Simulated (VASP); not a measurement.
Wanted: the native input for a VASP 6.6.1 run.

```yaml
Task: single point
Functional: PBEsol
Potentials_or_basis: VASP PAW PBE potentials, release 64 (Al, N)
Cutoff: 600 eV
k_mesh: 6 × 6 × 2
Occupations: gaussian, width 0.01 eV
Spin: no spin polarisation
Dipole_correction: no
Further_INCAR_settings: ALGO = Normal; EDIFF = 1e-06; NBANDS = 16
```

The structure of AlN lies in POSCAR:

```
AlN
1.0
    3.1066937622      0.0000000000      0.0000000000
   -1.5533468811      2.6904757198      0.0000000000
    0.0000000000      0.0000000000      4.9785915530
Al N
2 2
Direct
    0.3333333333      0.6666666667     -0.0032954729
    0.6666666667      0.3333333333      0.4967045271
    0.3333333333      0.6666666667      0.3782954729
    0.6666666667      0.3333333333      0.8782954729
```

One way to write it, as run:

INCAR

```
SYSTEM = AlN
  ALGO = Normal
  EDIFF = 1E-6
  ENCUT = 600
  GGA = PS
  GGA_COMPAT = .FALSE.
  ISIF = 2
  ISMEAR = 0
  LASPH = .TRUE.
  LCHARG = .FALSE.
  LREAL = .FALSE.
  LWAVE = .FALSE.
  NBANDS = 16
  NELM = 120
  PREC = Accurate
  SIGMA = 0.01
```

KPOINTS

```
k-points
0
G
  6 6 2
  0 0 0
```

Potentials or basis: VASP PAW PBE potentials, release 64 (Al, N).

Launch:

```sh
$ cat potpaw_PBE.64/Al/POTCAR potpaw_PBE.64/N/POTCAR > POTCAR
$ mpirun -np 1 vasp_std > vasp.out
```

Results of the run:

| Item | Value |
| --- | --- |
| Pressure | 0.9 GPa |
| Largest force | 0.014 eV/Å |
| Band gap on the k mesh | 4.17 eV, direct |

Caveat: the k points lie up to 0.63 Å⁻¹ apart; the PAW data sets were made with another functional, which shifts forces and pressure a little.

It took 22 s on 1 thread of Intel Xeon 8259CL, on a shared host, peak memory 0.17 GiB.
